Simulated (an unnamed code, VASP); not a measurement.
Rb4ZnSb2 in VASP and in the unnamed code

INCAR

```
SYSTEM = Rb4ZnSb2
  PREC = Accurate
  ENCUT = 600
  EDIFF = 1E-7
  ISMEAR = 0
  SIGMA = 0.1
  LREAL = .False.
  LASPH = .True.
  NELM = 80
  ALGO = Normal
  ISIF = 3
  LWAVE = .False.
  LCHARG = .False.
  GGA = PE
  IBRION = 2
  NSW = 90
  EDIFFG = -0.04
```

KPOINTS

```
regular mesh
0
Gamma
  2 2 4
  0 0 0
```

File POSCAR:

```
Rb4ZnSb2
1.0
    7.5139037600      0.0000000000      0.0000000000
    0.0000000000      7.5139037600      0.0000000000
    0.0000000000      0.0000000000      4.3759950100
Rb Zn Sb
4 1 2
Direct
    0.2300000000      0.2300000000      0.0000000000
    0.7700000000      0.2300000000      0.0000000000
    0.7700000000      0.7700000000      0.0000000000
    0.2300000000      0.7700000000      0.0000000000
    0.0000000000      0.0000000000      0.0000000000
    0.0000000000      0.5000000000      0.5000000000
    0.5000000000      0.0000000000      0.5000000000
```

Input for the unnamed code:

```yaml
crystal:
  lattice:
    - [7.51390376, 0.0, 0.0]
    - [0.0, 7.51390376, 0.0]
    - [0.0, 0.0, 4.37599501]
  atoms:
    - { symbol: Rb, position: [0.23, 0.23, 0.0] }
    - { symbol: Rb, position: [0.77, 0.23, 0.0] }
    - { symbol: Rb, position: [0.77, 0.77, 0.0] }
    - { symbol: Rb, position: [0.23, 0.77, 0.0] }
    - { symbol: Zn, position: [0.0, 0.0, 0.0] }
    - { symbol: Sb, position: [0.0, 0.5, 0.5] }
    - { symbol: Sb, position: [0.5, 0.0, 0.5] }
basis:
  ecutwfc: 420
kpoints:
  mp_grid: { grid: [2, 2, 4] }
hamiltonian:
  xc: pbe
scf:
  occupations: { method: gaussian, width: 0.1 }
  lower_state_search: "off"
output:
  forces: true
  stress: true
  eigenvalues: true
relax:
  adjacent_minimum: "off"
  f_tol: 0.04
  max_steps: 70
  cell: { stress_tol: 0.4 }
```

Change from the starting cell: species swapped into the K2PdCl4 type (P4/mmm, No. 123).

Alike in both runs: task relaxation of cell and atoms; functional PBE; k mesh 2 × 2 × 4; occupations gaussian, width 0.1 eV; no spin polarisation.

```csv
,VASP,unnamed code
version,VASP 6.6.1,unnamed code
potentials or method,"VASP PAW PBE potentials, release 64 (Rb_sv, Zn, Sb), cutoff 600 eV","scalar-relativistic, plane waves, PAW"
valence electrons in the cell,58,78
```

VASP gave:

| Quantity | Value |
| --- | --- |
| gap on the k mesh at the Fermi level, each at its own relaxed structure (eV) | none |
| relaxed volume (Å³/atom) | 48.15 |
| relaxed length of the cell vector where the two differ most in proportion (Å) | 9.224 |

Estimate the unnamed code's values.

gap on the k mesh at the Fermi level, each at its own relaxed structure (eV): none; relaxed volume (Å³/atom): 47.06; relaxed length of the cell vector where the two differ most in proportion (Å): 9.097.

A gap of «none» marks a metal or a gap that the smearing closes. VASP's potentials hold 58 valence electrons a cell and the unnamed code's 78, so a difference there can come from the potentials and not from the codes.

The k mesh is coarse, so the values compare programs but aren't converged. Spin-orbit coupling is off throughout. Noted on VASP's run: the volume moved by over 15 %.

Cost of the runs:

|  | VASP | unnamed code |
| --- | --- | --- |
| wall time | not given | 50 s |
| run on | 1 core | 1 thread |
| processor | Intel Xeon Platinum 8488C (Sapphire Rapids) | Intel Xeon 6975P-C (Granite Rapids) |
| launch command | `mpirun -np 1 vasp_std > vasp.out` | `dft run input.yaml --threads 1 --pin off --max-ram 2048MiB --backend cpu --events-out ev --progress --plain --runs-dir out` |

Each time is that of a single run on a shared host, so it is rough. The unnamed code's time covers its whole relaxation, of 9 steps. The unnamed code was a development build.
